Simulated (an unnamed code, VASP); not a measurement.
**One calculation of V3MoSe8, two programs**

```
CELL_PARAMETERS angstrom
3.54352 0.00000 0.00000
-1.77176 3.06878 0.00000
0.00000 0.00000 26.26772
ATOMIC_POSITIONS crystal
V 0.00000 0.00000 0.75000
V 0.00000 0.00000 0.25000
V 0.00000 0.00000 0.50000
Mo 0.00000 0.00000 0.00000
Se 0.66667 0.33333 0.93968
Se 0.66667 0.33333 0.18968
Se 0.66667 0.33333 0.43968
Se 0.66667 0.33333 0.68968
Se 0.33333 0.66667 0.81032
Se 0.33333 0.66667 0.06032
Se 0.33333 0.66667 0.31032
Se 0.33333 0.66667 0.56032
```

Alike in both runs: task single point; functional PBE; k mesh 6 × 6 × 1; occupations gaussian, width 0.1 eV; collinear spin.

|  | VASP | unnamed code |
| --- | --- | --- |
| version | VASP 6.6.1 | unnamed code |
| potentials or method | VASP PAW PBE potentials, release 64 (V_sv, Mo_sv, Se) | scalar-relativistic, plane waves, PAW |
| plane-wave cutoff (eV) | 520 | 420 |
| valence electrons in the cell | 101 | 181 |

```csv
,VASP,unnamed code,unnamed code less VASP
gap on the k mesh at the Fermi level (eV),none,none,-
pressure (GPa),-5.8,-5.9,-0.09
"traceless stress, the component that is largest in VASP (GPa)",1.60,1.59,-0.009
rms of the force components (eV/Å),0.339,0.345,+0.0063
net moment per atom (μB),0.28,0.28,0.000
size of the moment on the site where the two differ most (μB),1.32,1.26,-0.061
```

Site moments also hang on the region over which each program counts them. Atom by atom the forces differ by 0.008 eV/Å (rms over components). A gap of «none» marks a metal or a gap that the smearing closes. VASP's potentials hold 101 valence electrons a cell and the unnamed code's 181, so a difference there can come from the potentials and not from the codes.

Cost of the runs:

|  | VASP | unnamed code |
| --- | --- | --- |
| wall time | not given | 13 s |
| run on | 1 core | 4 threads |
| processor | Intel Xeon Platinum 8259CL (Skylake/Cascade Lake) | Intel Xeon 6975P-C (Granite Rapids) |
| launch command | `mpirun -np 1 vasp_std > vasp.out` | `dft run input.yaml --threads 4 --pin off --max-ram 8192MiB --backend cpu --events-out ev --progress --plain --runs-dir out` |

Each time is that of a single run on a shared host, so it is rough. A time includes anything else that the run computed. The unnamed code was a development build.
